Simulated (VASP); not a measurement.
Set up this calculation in VASP 6.6.1, as the native input.

| Property | Result |
| --- | --- |
| Task | single point |
| Functional | PBE |
| Dispersion | D3(BJ) |
| Potentials or basis | VASP PAW PBE potentials, release 64 (Cu, O) |
| Cutoff | 520 eV |
| k mesh | 14 × 14 × 6 |
| Occupations | gaussian, width 0.15 eV |
| Spin | no spin polarisation |
| Dipole correction | no |
| Further INCAR settings | ALGO = Normal; EDIFF = 1e-06; NBANDS = 18 |

The structure of CuO2 lies in POSCAR:

```
CuO2
1.0
    2.3635997678      0.0000000000      0.0000000000
    0.0000000000      2.3640131607      0.0000000000
    0.0000000000      0.0000000000      7.2599790221
Cu O
1 2
Direct
    0.0000000000      0.5000000000      0.0000000000
    0.0000000000      0.5000000000      0.4160466720
    0.0000000000      0.5000000000      0.5839533280
```

One way to write it, as run:

INCAR

```
ALGO = Normal
EDIFF = 1E-6
ENCUT = 520
GGA = PE
ISIF = 2
ISMEAR = 0
IVDW = 12
LASPH = T
LCHARG = T
LELF = T
LREAL = F
LVHAR = T
LWAVE = F
NBANDS = 18
NELM = 100
PREC = Accurate
SIGMA = 0.15
```

KPOINTS

```
k-points
0
Gamma
  14 14 6
```

Potentials or basis: VASP PAW PBE potentials, release 64 (Cu, O).

The run is started by

```console
$ cat potpaw_PBE.64/Cu/POTCAR potpaw_PBE.64/O/POTCAR > POTCAR
$ mpirun -np 1 vasp_std > vasp.out
```

Results of the run:

- Pressure: 1.8 GPa
- Largest force: 1.191 eV/Å
- Band gap on the k mesh: zero (an odd number of electrons rules out a gap without spin polarisation)
- Dispersion energy per atom: -0.152 eV

Caveat: the standard files for N, O and F lose accuracy on very short bonds; the stress differs along the axes, from 0 to 5 GPa; an odd number of electrons without spin polarisation forces a metal; a magnetic or distorted state may lie lower; semilocal functionals often make such compounds metallic where correlation or magnetic order opens a gap, which also shifts bond lengths.

It took 2.1 min on 1 thread of Intel(R) Xeon(R) 6975P-C (Granite Rapids), on a shared host, peak memory 0.29 GiB.
